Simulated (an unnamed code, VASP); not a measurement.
# One calculation of P, two programs

```
P
1.0
     3.33984    0.00000    0.00000
     0.00000   35.38148    0.00000
     0.00000    0.00000    4.59461
P
4
Direct
  0.00000 0.97054 0.59088
  0.00000 0.02946 0.40912
  0.50000 0.02946 0.09088
  0.50000 0.97054 0.90912
```

Alike in both runs: task single point; functional r2SCAN; k mesh 8 × 1 × 6; occupations gaussian, width 0.02 eV; no spin polarisation.

```csv
,VASP,unnamed code
version,VASP 6.6.1,unnamed code
potentials or method,"VASP PAW PBE potentials, release 64 (P)","scalar-relativistic, plane waves, PAW"
plane-wave cutoff (eV),520,500
valence electrons in the cell,20,20
```

The unnamed code gave:

```
gap on the k mesh at the Fermi level (eV) : 1.14
least direct gap on the mesh (eV)         : 1.14
rms of the force components (eV/Å)        : 0.000
```

Q: Which values does VASP return?

A: gap on the k mesh at the Fermi level (eV): 1.17; least direct gap on the mesh (eV): 1.17; rms of the force components (eV/Å): 0.054.

VASP's potentials were made for PBE, not for r2SCAN. Atom by atom the forces differ by 0.054 eV/Å (rms over components).

How long it took:

|  | VASP | unnamed code |
| --- | --- | --- |
| wall time | not given | 59 s |
| run on | 1 core | 1 thread |
| processor | Intel Xeon 6975P-C (Granite Rapids) | Arm Neoverse V2 |
| launch command | `mpirun -np 1 vasp_std > vasp.out` | `dft run input.yaml --threads 1 --pin off --max-ram 2560MiB --backend cpu --events-out ev --progress --plain --runs-dir out` |

Each run was timed once on a host shared with other jobs, which can slow it. A run may also have computed things that aren't shown. The unnamed code was a development build.
